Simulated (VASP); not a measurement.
Crystal: TcRh.

```
Tc Rh
1.0
     2.72206    0.00000    0.00000
    -1.36103    2.35737    0.00000
     0.00000    0.00000    4.33113
Tc Rh
1 1
Direct
  0.66667 0.33333 0.00000
  0.00000 0.00000 0.50000
```

```yaml
Program: VASP 6.6.1
Task: relaxation of volume and atoms at fixed shape
Functional: LDA
Potentials_or_basis: VASP PAW LDA potentials, release 64 (Tc_pv, Rh_pv)
Cutoff: 500 eV
k_mesh: 9 × 9 × 5
Occupations: methfessel-paxton, width 0.05 eV
Spin: no spin polarisation
```

At the start: pressure -10.9 GPa; volume 13.90 Å³/atom.

Question: How do energy, volume and symmetry change on relaxing?

Answer: Over 4 steps the energy falls by 16.7 meV/atom and the volume is 13.42 Å³/atom (-3.4 %); space group P-6m2 (No. 187, to 0.1 Å) before and after.

Step by step:
| step | energy change (eV) | largest force (eV/Å) | pressure (GPa) | volume (Å³) |
| --- | --- | --- | --- | --- |
| 1 | 0.0000 | 0.0000 | -10.93 | 27.79 |
| 2 | 0.3181 | 0.0000 | 46.17 | 24.15 |
| 3 | -0.0333 | 0.0000 | -0.53 | 26.89 |
| 4 | -0.0334 | 0.0000 | -0.07 | 26.85 |

Final structure:
```
CELL_PARAMETERS angstrom
2.69093 0.00000 0.00000
-1.34546 2.33041 0.00000
0.00000 0.00000 4.28160
ATOMIC_POSITIONS crystal
Tc 0.66667 0.33333 0.00000
Rh 0.00000 0.00000 0.50000
```

The LDA cell relaxation behind this (2 atoms in its input) needed 45 s of wall time on one MPI rank of Intel Xeon 8481C. Command: `mpirun -np 1 vasp_std > vasp.out`. The host was shared, so the time is rough.
